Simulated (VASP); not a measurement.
# BiAs (zincblende type) (F-43m) in VASP: single point with PBEsol

Aim: the single point of BiAs (zincblende type) with PBEsol.

Program: VASP 6.6.1. These are calculated values, not measurements. Logs are shortened: lines on timing, memory, paths and dates and some standing lists are left out, and cuts for length are marked.

**1. The cell of the first run**

It takes space group F-43m (No. 216, cubic). The conventional cell has a = 6.615 Å, b = 6.615 Å, c = 6.615 Å, α = 90.00°, β = 90.00°, γ = 90.00°. Within 3.8 Å of Bi (site symmetry -43m) lie 4 As at 2.86 Å. As (site symmetry -43m) has 4 Bi at 2.86 Å within 3.8 Å.

**2. Single point, PBEsol (36.18 Å³/atom)**

Input file INCAR:

```
SYSTEM = BiAs
ALGO = Normal
EDIFF = 1E-6
ENCUT = 500
GGA = PS
GGA_COMPAT = .False.
ISIF = 2
ISMEAR = -1
LASPH = .True.
LCHARG = .True.
LELF = .True.
LREAL = .False.
LVHAR = .True.
LWAVE = .False.
NBANDS = 17
NELM = 120
PREC = Accurate
SIGMA = 0.03
```

Input file KPOINTS:

```
k-points
0
Gamma
  10 10 10
  0 0 0
```

Input file POSCAR:

```
BiAs
1.0
    0.0000000000      3.3075382549      3.3075382549
    3.3075382549      0.0000000000      3.3075382549
    3.3075382549      3.3075382549      0.0000000000
Bi As
1 1
Direct
    0.0000000000      0.0000000000      0.0000000000
    0.2500000000      0.2500000000      0.2500000000
```

Potentials or basis: VASP PAW PBE potentials, release 64 (Bi_d, As).

The run is started by

```sh
cat potpaw_PBE.64/Bi_d/POTCAR potpaw_PBE.64/As/POTCAR > POTCAR
mpirun -np 1 vasp_std > vasp.out
```

OUTCAR:

```text
SYSTEM = BiAs
   EDIFF = 1E-6
   ENCUT = 500
   GGA = PS
   ISIF = 2
   ISMEAR = -1
   LASPH = .True.
   LREAL = .False.
   NELM = 120
   PREC = Accurate

 ion  position               nearest neighbor table
   1  0.000  0.000  0.000-   2 2.86   2 2.86   2 2.86   2 2.86
   2  0.250  0.250  0.250-   1 2.86   1 2.86   1 2.86   1 2.86

  LATTYP: Found a face centered cubic cell.
 ALAT       =     6.6150765098

  Lattice vectors:

 A1 = (   0.0000000000,   3.3075382549,   3.3075382549)
 A2 = (   3.3075382549,   0.0000000000,   3.3075382549)
 A3 = (   3.3075382549,   3.3075382549,   0.0000000000)

Analysis of symmetry for initial positions (statically):
=====================================================================
 Subroutine PRICEL returns:
 Original cell was already a primitive cell.

 Routine SETGRP: Setting up the symmetry group for a
 face centered cubic supercell.

 Subroutine GETGRP returns: Found 24 space group operations
 (whereof 24 operations were pure point group operations)
 out of a pool of 48 trial point group operations.

The static configuration has the point symmetry T_d .

Analysis of symmetry for dynamics (positions and initial velocities):
=====================================================================
 Subroutine PRICEL returns:
 Original cell was already a primitive cell.

 Routine SETGRP: Setting up the symmetry group for a
 face centered cubic supercell.

 Subroutine GETGRP returns: Found 24 space group operations
 (whereof 24 operations were pure point group operations)
 out of a pool of 48 trial point group operations.

The dynamic configuration has the point symmetry T_d .

 Subroutine INISYM returns: Found 24 space group operations
 (whereof 24 operations are pure point group operations),
 and found     1 'primitive' translations

----------------------------------------------------------------------------------------

                                     Primitive cell

  volume of cell :      72.3677

  direct lattice vectors                    reciprocal lattice vectors
     0.000000000  3.307538255  3.307538255    -0.151169831  0.151169831  0.151169831
     3.307538255  0.000000000  3.307538255     0.151169831 -0.151169831  0.151169831
     3.307538255  3.307538255  0.000000000     0.151169831  0.151169831 -0.151169831

  length of vectors
     4.677565458  4.677565458  4.677565458     0.261833828  0.261833828  0.261833828

  position of ions in fractional coordinates (direct lattice)
     0.000000000  0.000000000  0.000000000
     0.250000000  0.250000000  0.250000000

  ion indices of the primitive-cell ions
   primitive index   ion index
                 1           1
                 2           2

----------------------------------------------------------------------------------------

 KPOINTS: k-points

Automatic generation of k-mesh.
 Grid dimensions read from file:
 generate k-points for:   10   10   10

 Generating k-lattice:

  Cartesian coordinates                     Fractional coordinates (reciprocal lattice)
    -0.015116983  0.015116983  0.015116983     0.100000000  0.000000000  0.000000000
     0.015116983 -0.015116983  0.015116983     0.000000000  0.100000000  0.000000000
     0.015116983  0.015116983 -0.015116983     0.000000000  0.000000000  0.100000000

  Length of vectors
     0.026183383  0.026183383  0.026183383

  Shift w.r.t. Gamma in fractional coordinates (k-lattice)
     0.000000000  0.000000000  0.000000000

 Subroutine IBZKPT returns following result:
 ===========================================

 Found     47 irreducible k-points:

 Following reciprocal coordinates:
            Coordinates               Weight
  0.000000  0.000000  0.000000      1.000000
  0.100000  0.000000  0.000000      8.000000
  0.200000  0.000000  0.000000      8.000000
  0.300000  0.000000  0.000000      8.000000
  0.400000  0.000000  0.000000      8.000000
  0.500000  0.000000  0.000000      4.000000
[... 16 lines left out ...]
  0.300000  0.300000  0.000000      6.000000
  0.400000  0.300000  0.000000     24.000000
 [... further k-points ...]
   k-points           NKPTS =     47   k-points in BZ     NKDIM =     47   number of bands    NBANDS=     17
   number of dos      NEDOS =    301   number of ions     NIONS =      2
   total plane-waves  NPLWV =  46656
   dimension x,y,z NGX =    36 NGY =   36 NGZ =   36
   dimension x,y,z NGXF=    72 NGYF=   72 NGZF=   72
   ions per type =               1   1
   NGX,Y,Z   is equivalent  to a cutoff of  12.79, 12.79, 12.79 a.u.
   NGXF,Y,Z  is equivalent  to a cutoff of  25.59, 25.59, 25.59 a.u.
 SYSTEM =  BiAs
   PREC   = accura    normal or accurate (medium, high low for compatibility)
   ISTART =      0    job   : 0-new  1-cont  2-samecut
   ICHARG =      2    charge: 1-file 2-atom 10-const
   ISPIN  =      1    spin polarized calculation?
   LNONCOLLINEAR =      F non collinear calculations
   LSORBIT =      F    spin-orbit coupling
   LASPH  =      T    aspherical Exc in radial PAW
   ENCUT  =  500.0 eV  36.75 Ry    6.06 a.u.   8.53  8.53  8.53*2*pi/ulx,y,z
   NELM   =    120;   NELMIN=  2; NELMDL= -5     # of ELM steps
   EDIFF  = 0.1E-05   stopping-criterion for ELM
   LREAL  =      F    real-space projection
   EDIFFG = 0.1E-04   stopping-criterion for IOM
   NSW    =      0    number of steps for IOM
   IBRION =     -1    ionic relax: 0-MD 1-quasi-New 2-CG
   NFREE  =      0    steps in history (QN), initial steepest desc. (CG)
   ISIF   =      2    stress and relaxation
   ISYM   =      2    0-nonsym 1-usesym 2-fastsym
   POTIM  = 0.5000    time-step for ionic-motion
   TEBEG  =    0.0;   TEEND  =   0.0 temperature during run
   PSTRESS=    0.0 pullay stress
   NELECT =      20.0000    total number of electrons
   NUPDOWN=      -1.0000    fix difference up-down
   EMIN   =  10.00;   EMAX   =-10.00  energy-range for DOS
   EFERMI =   0.00;   METHOD = LEGACY
   ISMEAR =    -1;   SIGMA  =   0.03  broadening in eV -4-tet -1-fermi 0-gaus
   EFERMI_NEDOS =   21; number of points for ismear=-14 and -15
   IALGO  =     38    algorithm
   IMIX   =      4    mixing-type and parameters
     AMIX     =   0.40;   BMIX     =  1.00
     AMIX_MAG =   1.60;   BMIX_MAG =  1.00
  volume/ion in A,a.u.               =      36.18       244.18
  Fermi-wavevector in a.u.,A,eV,Ry     =   1.066359  2.015126 15.471467  1.137121
  Thomas-Fermi vector in A             =   2.201940
   LORBIT       =      0    0 simple, 1 ext, 2 COOP (PROOUT), +10 PAW based schemes
   GGA     = PS    functional components
   LHFCALC =     F    Hartree Fock is set to
   AEXX    =    0.0000 exact exchange contribution
   IVDW    =     0    specifies the selected vdW correction
   LEPSILON=     F    determine dielectric tensor
   LRPA    =     F    only Hartree local field effects (RPA)
 non-spin polarized calculation
  energy-cutoff  :      500.00
  volume of cell :       72.37
 maximum number of plane-waves:      1854
 NGX is ok and might be reduce to    36

 number of electron      20.0000000 magnetization

 Free energy of the ion-electron system (eV)
  ---------------------------------------------------
  ext. energy  EPLUGINS =         0.00000000
  ---------------------------------------------------
  free energy    TOTEN  =        -8.83137792 eV

  energy without entropy =       -8.82834780  energy(sigma->0) =       -8.82986286

 E-fermi :   3.5803     XC(G=0):  -8.5897

 val. band max:        3.5710552739   @ k =   0.4000   0.3000   0.0000
 cond. band min:       3.5866461217   @ k =  -0.4000   0.5000   0.1000
 fundamental gap:      0.0155908478
 Fermi energy:         3.5802550447

 k-point     1 :       0.0000    0.0000    0.0000
  band No.  band energies     occupation
      1     -19.2741      2.00000
      2     -19.2741      2.00000
      3     -19.2741      2.00000
      4     -19.2512      2.00000
      5     -19.2512      2.00000
      6      -9.4692      2.00000
[... 9 lines left out ...]
     16      11.1962      0.00000
     17      11.9545      0.00000

 k-point     2 :       0.1000    0.0000    0.0000
  band No.  band energies     occupation
      1     -19.2744      2.00000
      2     -19.2736      2.00000
      3     -19.2736      2.00000
      4     -19.2512      2.00000
      5     -19.2512      2.00000
      6      -9.3939      2.00000
[... 9 lines left out ...]
     16      10.6857      0.00000
     17      11.5833      0.00000

 k-point     3 :       0.2000    0.0000    0.0000
  band No.  band energies     occupation
      1     -19.2751      2.00000
      2     -19.2723      2.00000
      3     -19.2723      2.00000
      4     -19.2510      2.00000
      5     -19.2510      2.00000
      6      -9.1761      2.00000
[... 9 lines left out ...]
     16      10.3003      0.00000
     17      11.2562      0.00000

 k-point     4 :       0.3000    0.0000    0.0000
  band No.  band energies     occupation
      1     -19.2759      2.00000
      2     -19.2708      2.00000
      3     -19.2708      2.00000
      4     -19.2507      2.00000
      5     -19.2507      2.00000
      6      -8.8473      2.00000
[... 9 lines left out ...]
     16      10.3894      0.00000
     17      11.7106      0.00000

 k-point     5 :       0.4000    0.0000    0.0000
  band No.  band energies     occupation
      1     -19.2766      2.00000
      2     -19.2698      2.00000
      3     -19.2698      2.00000
      4     -19.2502      2.00000
      5     -19.2502      2.00000
      6      -8.4944      2.00000
[... 9 lines left out ...]
     16      10.9499      0.00000
     17      11.5164      0.00000

 k-point     6 :       0.5000    0.0000    0.0000
  band No.  band energies     occupation
      1     -19.2768      2.00000
      2     -19.2695      2.00000
      3     -19.2695      2.00000
      4     -19.2500      2.00000
      5     -19.2500      2.00000
      6      -8.3204      2.00000
[... 9 lines left out ...]
     16      11.4778      0.00000
     17      11.4778      0.00000

 k-point     7 :       0.1000    0.1000    0.0000
  band No.  band energies     occupation
      1     -19.2751      2.00000
      2     -19.2731      2.00000
      3     -19.2731      2.00000
      4     -19.2515      2.00000
      5     -19.2508      2.00000
      6      -9.3683      2.00000
[... 9 lines left out ...]
     16      11.2984      0.00000
     17      12.2045      0.00000

 k-point     8 :       0.2000    0.1000    0.0000
  band No.  band energies     occupation
      1     -19.2760      2.00000
      2     -19.2720      2.00000
      3     -19.2718      2.00000
      4     -19.2517      2.00000
      5     -19.2505      2.00000
      6      -9.1962      2.00000
[... 9 lines left out ...]
     16      11.0320      0.00000
     17      11.9052      0.00000
[... 203 lines left out ...]
      1     -19.2784      2.00000
      2     -19.2681      2.00000
      3     -19.2671      2.00000
      4     -19.2517      2.00000
      5     -19.2493      2.00000
      6      -8.1249      2.00000
[... 9 lines left out ...]
     16      11.6967      0.00000
     17      11.9829      0.00000

 k-point    20 :      -0.4000    0.2000    0.0000
  band No.  band energies     occupation
      1     -19.2776      2.00000
      2     -19.2685      2.00000
      3     -19.2675      2.00000
      4     -19.2509      2.00000
      5     -19.2500      2.00000
      6      -8.0731      2.00000
[... 9 lines left out ...]
     16      11.0455      0.00000
     17      12.4066      0.00000

 k-point    21 :      -0.3000    0.2000    0.0000
  band No.  band energies     occupation
      1     -19.2769      2.00000
      2     -19.2690      2.00000
      3     -19.2686      2.00000
      4     -19.2508      2.00000
      5     -19.2503      2.00000
      6      -8.3578      2.00000
[... 9 lines left out ...]
     16      11.1905      0.00000
     17      12.4130      0.00000

 k-point    22 :      -0.2000    0.2000    0.0000
  band No.  band energies     occupation
      1     -19.2764      2.00000
      2     -19.2702      2.00000
      3     -19.2697      2.00000
      4     -19.2514      2.00000
      5     -19.2502      2.00000
      6      -8.7209      2.00000
[... 9 lines left out ...]
     16      10.6179      0.00000
     17      12.9951      0.00000

 k-point    23 :       0.3000    0.3000    0.0000
  band No.  band energies     occupation
      1     -19.2808      2.00000
      2     -19.2670      2.00000
      3     -19.2670      2.00000
      4     -19.2533      2.00000
      5     -19.2488      2.00000
      6      -8.5844      2.00000
[... 9 lines left out ...]
     16      12.0894      0.00000
     17      14.1303      0.00000

 k-point    24 :       0.4000    0.3000    0.0000
  band No.  band energies     occupation
      1     -19.2816      2.00000
      2     -19.2659      2.00000
      3     -19.2657      2.00000
      4     -19.2535      2.00000
      5     -19.2484      2.00000
      6      -8.2506      2.00000
[... 9 lines left out ...]
     16      12.3394      0.00000
     17      13.6091      0.00000

 [... further k-points ...]

------------------------ aborting loop because EDIFF is reached ----------------------------------------

  FORCE on cell =-STRESS in cart. coord.  units (eV):
  Direction    XX          YY          ZZ          XY          YZ          ZX
  --------------------------------------------------------------------------------------
  -------------------------------------------------------------------------------------
  Total       -0.1112385     -0.1112385     -0.1112385     -0.0000000      0.0000000     -0.0000000
  in kB       -2.4627538     -2.4627538     -2.4627538     -0.0000000      0.0000000     -0.0000000
  external PRESSURE =      -2.4627538 kB  Pullay stress =       0.0000000 kB

 VOLUME and BASIS-vectors are now :
 -----------------------------------------------------------------------------
  energy-cutoff  :      500.00
  volume of cell :       72.37
      direct lattice vectors                 reciprocal lattice vectors
     0.000000000  3.307538255  3.307538255    -0.151169831  0.151169831  0.151169831
     3.307538255  0.000000000  3.307538255     0.151169831 -0.151169831  0.151169831
     3.307538255  3.307538255  0.000000000     0.151169831  0.151169831 -0.151169831

 POSITION                                       TOTAL-FORCE (eV/Angst)
 -----------------------------------------------------------------------------------
      0.00000      0.00000      0.00000         0.000000      0.000000      0.000000
      1.65377      1.65377      1.65377        -0.000000     -0.000000     -0.000000
 -----------------------------------------------------------------------------------
    total drift:                               -0.000000     -0.000000     -0.000000

  FREE ENERGIE OF THE ION-ELECTRON SYSTEM (eV)
  ---------------------------------------------------
  free  energy   TOTEN  =        -8.8313779175 eV

  energy  without entropy=       -8.8283478012  energy(sigma->0) =       -8.82986286
```

Wall time 38 s (1 thread of Intel Xeon 8481C, shared host); peak memory 0.23 GiB.

Results:

```yaml
Free_energy: -8.8314 eV
Pressure: -0.2 GPa
Band_gap_on_the_k_mesh: zero (bands 10 and 11 overlap by 0.87 eV)
```

Levels at points of the mesh, in eV from the Fermi level:
```tsv
k point	band 8	band 9	band 10	band 11	band 12	band 13
(0.00, 0.00, 0.00)	-1.57	-1.57	-1.57	0.97	0.97	0.97
(0.50, 0.00, 0.00)	-2.55	-2.45	-2.45	2.08	2.08	4.24
(0.50, 0.50, 0.00)	-3.42	-3.42	-0.52	-0.44	4.89	4.89
```

Caveat: the PAW data sets were made with another functional, which shifts forces and pressure a little; spin-orbit coupling is left out, which moves the levels of the heavy elements.
